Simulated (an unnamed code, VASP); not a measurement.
# Two plane-wave programs on ZrTi3N4

```
Zr Ti N
1.0
     3.08469    0.00000    0.00000
     0.00000    3.08469    0.00000
     0.00000    0.00000    8.68915
Zr Ti N
1 3 4
Direct
  0.00000 0.00000 0.00000
  0.00000 0.00000 0.50000
  0.50000 0.50000 0.26259
  0.50000 0.50000 0.73741
  0.00000 0.00000 0.74170
  0.50000 0.50000 0.50000
  0.00000 0.00000 0.25830
  0.50000 0.50000 0.00000
```

Alike in both runs: task single point; functional PBE; k mesh 6 × 6 × 2; occupations gaussian, width 0.1 eV; no spin polarisation.

|  | VASP | unnamed code |
| --- | --- | --- |
| version | VASP 6.6.1 | unnamed code |
| potentials or method | VASP PAW PBE potentials, release 64 (Zr_sv, Ti_sv, N) | scalar-relativistic, plane waves, PAW |
| plane-wave cutoff (eV) | 520 | 420 |
| valence electrons in the cell | 68 | 68 |

|  | VASP | unnamed code | unnamed code less VASP |
| --- | --- | --- | --- |
| gap on the k mesh at the Fermi level (eV) | none | none | - |
| pressure (GPa) | 0.4 | 0.0 | -0.37 |
| traceless stress, the component that is largest in VASP (GPa) | 0.84 | 0.81 | -0.037 |
| rms of the force components (eV/Å) | 0.007 | 0.011 | +0.0036 |

Atom by atom the forces differ by 0.005 eV/Å (rms over components). A gap of «none» marks a metal or a gap that the smearing closes. With one functional, cell and mesh, what is left measures potentials, basis and numerics.

The k mesh is coarse, so the values compare programs but aren't converged.

Run times:

|  | VASP | unnamed code |
| --- | --- | --- |
| wall time | not given | 1.6 s |
| run on | 1 core | 4 threads |
| processor | Intel Xeon 8259CL | Intel Xeon 6975P-C (Granite Rapids) |
| launch command | `mpirun -np 1 vasp_std > vasp.out` | `dft run input.yaml --threads 4 --pin off --max-ram 8192MiB --backend cpu --events-out ev --progress --plain --runs-dir out` |

Each run was timed once on a shared host, so it is rough. A run may also have computed things that aren't shown. The unnamed code was a development build. These times show the scale of the cost.
